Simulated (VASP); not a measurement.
# LiH (F-43m) in VASP: a series of runs, part 2 of 2

VASP 6.6.1.

## (5) Single point, PBEsol

File INCAR:

```
  PREC = Accurate
  ENCUT = 750
  EDIFF = 1E-6
  ISMEAR = 0
  SIGMA = 0.01
  LREAL = F
  LASPH = T
  NELM = 120
  ALGO = Normal
  ISIF = 2
  LWAVE = F
  LCHARG = F
  GGA = PS
  NBANDS = 9
  ISYM = 0
  GGA_COMPAT = F
```

File KPOINTS:

```
Automatic mesh
0
Gamma
  8 8 8
  0.5 0.5 0.5
```

File POSCAR:

```
LiH
1.0
    0.0000000000      2.1451220099      2.1451220099
    2.1451220099      0.0000000000      2.1451220099
    2.1451220099      2.1451220099      0.0000000000
Li H
1 1
Direct
    0.0000000000      0.0000000000      0.0000000000
    0.2500000000      0.2500000000      0.2500000000
```

Potentials or basis: VASP PAW PBE potentials, release 64 (Li_sv, H).

The run is started by

```bash
cat potpaw_PBE.64/Li_sv/POTCAR potpaw_PBE.64/H/POTCAR > POTCAR
mpirun -np 1 vasp_std > vasp.out
```

OUTCAR:

```text
PREC = Accurate
   ENCUT = 750
   EDIFF = 1E-6
   ISMEAR = 0
   LREAL = F
   LASPH = T
   NELM = 120
   ISIF = 2
   GGA = PS
   ISYM = 0

 ion  position               nearest neighbor table
   1  0.000  0.000  0.000-
   2  0.250  0.250  0.250-

IMPORTANT INFORMATION: All symmetrisations will be switched off!
NOSYMM: (Re-)initialisation of all symmetry stuff for point group C_1.

----------------------------------------------------------------------------------------

                                     Primitive cell

  volume of cell :      19.7418

  direct lattice vectors                    reciprocal lattice vectors
     0.000000000  2.145122010  2.145122010    -0.233086975  0.233086975  0.233086975
     2.145122010  0.000000000  2.145122010     0.233086975 -0.233086975  0.233086975
     2.145122010  2.145122010  0.000000000     0.233086975  0.233086975 -0.233086975

  length of vectors
     3.033660639  3.033660639  3.033660639     0.403718483  0.403718483  0.403718483

  position of ions in fractional coordinates (direct lattice)
     0.000000000  0.000000000  0.000000000
     0.250000000  0.250000000  0.250000000

  ion indices of the primitive-cell ions
   primitive index   ion index
                 1           1
                 2           2

----------------------------------------------------------------------------------------

 KPOINTS: Automatic mesh

Automatic generation of k-mesh.
 Grid dimensions read from file:
 generate k-points for:    8    8    8

 Generating k-lattice:

  Cartesian coordinates                     Fractional coordinates (reciprocal lattice)
    -0.029135872  0.029135872  0.029135872     0.125000000  0.000000000  0.000000000
     0.029135872 -0.029135872  0.029135872     0.000000000  0.125000000  0.000000000
     0.029135872  0.029135872 -0.029135872     0.000000000  0.000000000  0.125000000

  Length of vectors
     0.050464810  0.050464810  0.050464810

  Shift w.r.t. Gamma in fractional coordinates (k-lattice)
     0.500000000  0.500000000  0.500000000

 Subroutine IBZKPT returns following result:
 ===========================================

 Found   1024 irreducible k-points:

 Following reciprocal coordinates:
            Coordinates               Weight
  0.062500  0.062500  0.062500      2.000000
  0.062500  0.000000  0.000000      2.000000
  0.000000  0.000000 -0.062500      2.000000
  0.000000  0.062500  0.000000      2.000000
  0.187500  0.062500  0.062500      2.000000
  0.062500  0.187500  0.062500      2.000000
[... 16 lines left out ...]
  0.000000  0.250000 -0.062500      2.000000
  0.250000  0.000000 -0.062500      2.000000
 [... further k-points ...]
   k-points           NKPTS =   1024   k-points in BZ     NKDIM =   1024   number of bands    NBANDS=      9
   number of dos      NEDOS =    301   number of ions     NIONS =      2
   total plane-waves  NPLWV =  21952
   dimension x,y,z NGX =    28 NGY =   28 NGZ =   28
   dimension x,y,z NGXF=    56 NGYF=   56 NGZF=   56
   ions per type =               1   1
   NGX,Y,Z   is equivalent  to a cutoff of  15.34, 15.34, 15.34 a.u.
   NGXF,Y,Z  is equivalent  to a cutoff of  30.69, 30.69, 30.69 a.u.
 SYSTEM =  unknown system
   PREC   = accura    normal or accurate (medium, high low for compatibility)
   ISTART =      0    job   : 0-new  1-cont  2-samecut
   ICHARG =      2    charge: 1-file 2-atom 10-const
   ISPIN  =      1    spin polarized calculation?
   LNONCOLLINEAR =      F non collinear calculations
   LSORBIT =      F    spin-orbit coupling
   LASPH  =      T    aspherical Exc in radial PAW
   ENCUT  =  750.0 eV  55.12 Ry    7.42 a.u.   6.77  6.77  6.77*2*pi/ulx,y,z
   NELM   =    120;   NELMIN=  2; NELMDL= -5     # of ELM steps
   EDIFF  = 0.1E-05   stopping-criterion for ELM
   LREAL  =      F    real-space projection
   EDIFFG = 0.1E-04   stopping-criterion for IOM
   NSW    =      0    number of steps for IOM
   IBRION =     -1    ionic relax: 0-MD 1-quasi-New 2-CG
   NFREE  =      0    steps in history (QN), initial steepest desc. (CG)
   ISIF   =      2    stress and relaxation
   ISYM   =      0    0-nonsym 1-usesym 2-fastsym
   POTIM  = 0.5000    time-step for ionic-motion
   TEBEG  =    0.0;   TEEND  =   0.0 temperature during run
   PSTRESS=    0.0 pullay stress
   NELECT =       4.0000    total number of electrons
   NUPDOWN=      -1.0000    fix difference up-down
   EMIN   =  10.00;   EMAX   =-10.00  energy-range for DOS
   EFERMI =   0.00;   METHOD = LEGACY
   ISMEAR =     0;   SIGMA  =   0.01  broadening in eV -4-tet -1-fermi 0-gaus
   EFERMI_NEDOS =   21; number of points for ismear=-14 and -15
   IALGO  =     38    algorithm
   IMIX   =      4    mixing-type and parameters
     AMIX     =   0.40;   BMIX     =  1.00
     AMIX_MAG =   1.60;   BMIX_MAG =  1.00
  volume/ion in A,a.u.               =       9.87        66.61
  Fermi-wavevector in a.u.,A,eV,Ry     =   0.961537  1.817042 12.579322  0.924554
  Thomas-Fermi vector in A             =   2.090918
   LORBIT       =      0    0 simple, 1 ext, 2 COOP (PROOUT), +10 PAW based schemes
   GGA     = PS    functional components
   LHFCALC =     F    Hartree Fock is set to
   AEXX    =    0.0000 exact exchange contribution
   IVDW    =     0    specifies the selected vdW correction
   LEPSILON=     F    determine dielectric tensor
   LRPA    =     F    only Hartree local field effects (RPA)
 non-spin polarized calculation
 Gauss-broadening in eV      SIGMA  =   0.01
  energy-cutoff  :      750.00
  volume of cell :       19.74
 maximum number of plane-waves:       936
   NGX = 13   NGY = 13   NGZ = 13

 number of electron       4.0000000 magnetization

 Free energy of the ion-electron system (eV)
  ---------------------------------------------------
  ext. energy  EPLUGINS =         0.00000000
  ---------------------------------------------------
  free energy    TOTEN  =        -5.98513221 eV

  energy without entropy =       -5.98513221  energy(sigma->0) =       -5.98513221

 E-fermi :  -1.5052     XC(G=0):  -7.8285

 val. band max:       -1.6744922071   @ k =   0.2500   0.5000  -0.3125
 cond. band min:       2.4507161168   @ k =  -0.4375   0.5000   0.5000
 fundamental gap:      4.1252083238
 Fermi energy:        -1.5052178498

 k-point     1 :       0.0625    0.0625    0.0625
  band No.  band energies     occupation
      1     -44.3742      2.00000
      2      -5.3590      2.00000
      3      11.0070      0.00000
      4      14.7045      0.00000
      5      15.2227      0.00000
      6      15.2227      0.00000
      7      18.4286      0.00000
      8      18.4287      0.00000
      9      19.3572      0.00000

 k-point     2 :       0.0625    0.0000    0.0000
  band No.  band energies     occupation
      1     -44.3742      2.00000
      2      -5.3590      2.00000
      3      11.0070      0.00000
      4      14.7045      0.00000
      5      15.2227      0.00000
      6      15.2227      0.00000
      7      18.4287      0.00000
      8      18.4287      0.00000
      9      19.3572      0.00000

 k-point     3 :       0.0000    0.0000   -0.0625
  band No.  band energies     occupation
      1     -44.3742      2.00000
      2      -5.3590      2.00000
      3      11.0070      0.00000
      4      14.7045      0.00000
      5      15.2227      0.00000
      6      15.2227      0.00000
      7      18.4287      0.00000
      8      18.4287      0.00000
      9      19.3572      0.00000
[... 229 lines left out ...]
 k-point    23 :       0.0000    0.2500   -0.0625
  band No.  band energies     occupation
      1     -44.3608      2.00000
      2      -4.2379      2.00000
      3       6.0217      0.00000
      4      12.3362      0.00000
      5      14.3877      0.00000
      6      14.3973      0.00000
      7      18.3785      0.00000
      8      19.0835      0.00000
      9      21.5162      0.00000

 k-point    24 :       0.2500    0.0000   -0.0625
  band No.  band energies     occupation
      1     -44.3608      2.00000
      2      -4.2379      2.00000
      3       6.0217      0.00000
      4      12.3362      0.00000
      5      14.3877      0.00000
      6      14.3973      0.00000
      7      18.3785      0.00000
      8      19.0835      0.00000
      9      21.5162      0.00000

 [... further k-points ...]

------------------------ aborting loop because EDIFF is reached ----------------------------------------

  FORCE on cell =-STRESS in cart. coord.  units (eV):
  Direction    XX          YY          ZZ          XY          YZ          ZX
  --------------------------------------------------------------------------------------
  -------------------------------------------------------------------------------------
  Total       -0.0821427     -0.0821423     -0.0821416     -0.0000045     -0.0000049     -0.0000047
  in kB       -6.6664308     -6.6664010     -6.6663454     -0.0003623     -0.0003979     -0.0003832
  external PRESSURE =      -6.6663924 kB  Pullay stress =       0.0000000 kB

 VOLUME and BASIS-vectors are now :
 -----------------------------------------------------------------------------
  energy-cutoff  :      750.00
  volume of cell :       19.74
      direct lattice vectors                 reciprocal lattice vectors
     0.000000000  2.145122010  2.145122010    -0.233086975  0.233086975  0.233086975
     2.145122010  0.000000000  2.145122010     0.233086975 -0.233086975  0.233086975
     2.145122010  2.145122010  0.000000000     0.233086975  0.233086975 -0.233086975

 POSITION                                       TOTAL-FORCE (eV/Angst)
 -----------------------------------------------------------------------------------
      0.00000      0.00000      0.00000        -0.000001      0.000000     -0.000002
      1.07256      1.07256      1.07256         0.000001     -0.000000      0.000002
 -----------------------------------------------------------------------------------
    total drift:                                0.000002      0.000005     -0.000000

  FREE ENERGIE OF THE ION-ELECTRON SYSTEM (eV)
  ---------------------------------------------------
  free  energy   TOTEN  =        -5.9851322105 eV

  energy  without entropy=       -5.9851322105  energy(sigma->0) =       -5.98513221
```

stdout:

```text
POSCAR found type information on POSCAR LiH
 POSCAR found :  2 types and       2 ions
 scaLAPACK will be used
 -----------------------------------------------------------------------------
|                                                                             |
|                                                                             |
|     You enforced a specific xc type in the INCAR file but a different       |
|     I HOPE YOU KNOW WHAT YOU ARE DOING!                                     |
|                                                                             |
 -----------------------------------------------------------------------------

 LDA part: xc-table for (Slater+PW92), standard interpolation
 POSCAR, INCAR and KPOINTS ok, starting setup
 FFT: planning ... GRIDC
 FFT: planning ... GRID_SOFT
 FFT: planning ... GRID
 WAVECAR not read
 entering main loop
```

Wall time 2.8 min (1 thread of Intel Xeon Platinum 8259CL at 2.50GHz (Skylake/Cascade Lake), shared host); peak memory 0.38 GiB.

Results:

| Quantity | Value |
| --- | --- |
| Free energy | -5.9851 eV |
| Pressure | -0.7 GPa |
| Band gap on the k mesh | 4.13 eV (least direct gap 5.13 eV) |

Levels at points of the mesh, in eV from the valence-band top:
```
           k point  band 1  band 2  band 3  band 4  band 5
(0.06, 0.06, 0.06)  -42.70   -3.68   12.68   16.38   16.90
```

Caveat: the structure was generated, so it needn't be the stable form of LiH; the PAW data sets were made with another functional, which shifts forces and pressure a little; a shifted mesh leaves out Γ, where band edges can lie. A k mesh can miss the band edges.

## (6) Single point, PBEsol

File INCAR:

```
ALGO     = Normal         # electronic algorithm
EDIFF    = 1E-6           # SCF threshold, eV
ENCUT    = 750            # plane-wave cutoff, eV
GGA      = PS             # functional
GGA_COMPAT= F            
ISIF     = 2              # what is computed and relaxed
ISMEAR   = 0              # smearing method
ISYM     = 0            
LASPH    = T              # aspherical terms in the spheres
LCHARG   = F              # write CHGCAR
LREAL    = F              # projectors in reciprocal space
LWAVE    = F              # write WAVECAR
NBANDS   = 9              # bands
NELM     = 120            # most SCF steps
PREC     = Accurate       # precision mode
SIGMA    = 0.01           # smearing width, eV
```

File KPOINTS:

```
k-points
0
Gamma
  8 8 8
```

POSCAR is that of step 5.

Potentials or basis: VASP PAW PBE potentials, release 64 (Li_sv, H).

The run is started by

```bash
cat potpaw_PBE.64/Li_sv/POTCAR potpaw_PBE.64/H/POTCAR > POTCAR
mpirun -np 1 vasp_std > vasp.out
```

Wall time 49 s (1 thread of Intel Xeon Platinum 8259CL at 2.50GHz (Skylake/Cascade Lake), shared host); peak memory 0.2 GiB.

The run converged. Its results:

```
Free energy            : -5.9851 eV
Pressure               : -0.7 GPa
Band gap on the k mesh : 3.97 eV (least direct gap 5.09 eV)
```

Levels at points of the mesh, in eV from the valence-band top:
```tsv
k point	band 1	band 2	band 3	band 4	band 5	band 6
(0.00, 0.00, 0.00)	-42.77	-3.81	12.97	17.09	17.09	17.09
(0.50, 0.00, 0.00)	-42.74	-1.11	3.97	14.89	14.89	15.89
(0.00, 0.50, 0.00)	-42.74	-1.11	3.97	14.89	14.89	15.89
(0.00, 0.00, 0.50)	-42.74	-1.11	3.97	14.89	14.89	15.89
(0.50, 0.50, 0.50)	-42.74	-1.11	3.97	14.89	14.89	15.89
(0.50, 0.50, 0.00)	-42.74	-0.38	6.95	9.72	10.54	10.54
(0.00, 0.50, 0.50)	-42.74	-0.38	6.95	9.72	10.54	10.54
(0.50, 0.00, 0.50)	-42.74	-0.38	6.95	9.72	10.54	10.54
```

Caveat: the structure was generated, so it needn't be the stable form of LiH; the PAW data sets were made with another functional, which shifts forces and pressure a little. A k mesh can miss the band edges.

## (7) The runs side by side

```tsv
level	k mesh	cutoff (eV)	grid for exact exchange (PRECFOCK)	share of exact exchange	screening parameter	gap on the mesh (eV)	pressure (GPa)
r2SCAN	8 × 8 × 8	830	-	-	-	4.78	-0.1
PBE-based screened hybrid with 30 % exact exchange	4 × 4 × 4	650	Normal	0.3	0.5 1/Å	4.80	-0.6
PBE-based screened hybrid with 15 % exact exchange	4 × 4 × 4	650	Normal	0.15	0.3 1/Å	4.69	-0.5
PBEsol	8 × 8 × 8, shifted	750	-	-	-	4.13	-0.7
PBEsol	8 × 8 × 8	750	-	-	-	3.97	-0.7
```

Alike in all rows: task single point; potentials or basis VASP PAW PBE potentials, release 64 (Li_sv, H); no spin polarisation; cell as given; smearing gaussian 0.01 eV.

Caveats: some runs use coarse meshes; the structure was generated, so it needn't be the stable form of LiH; the PAW data sets were made with another functional, which shifts forces and pressure a little; a shifted mesh leaves out Γ, where band edges can lie (at least some runs).

Total energies depend on the potentials used, so only differences within one code and one set of settings carry meaning.
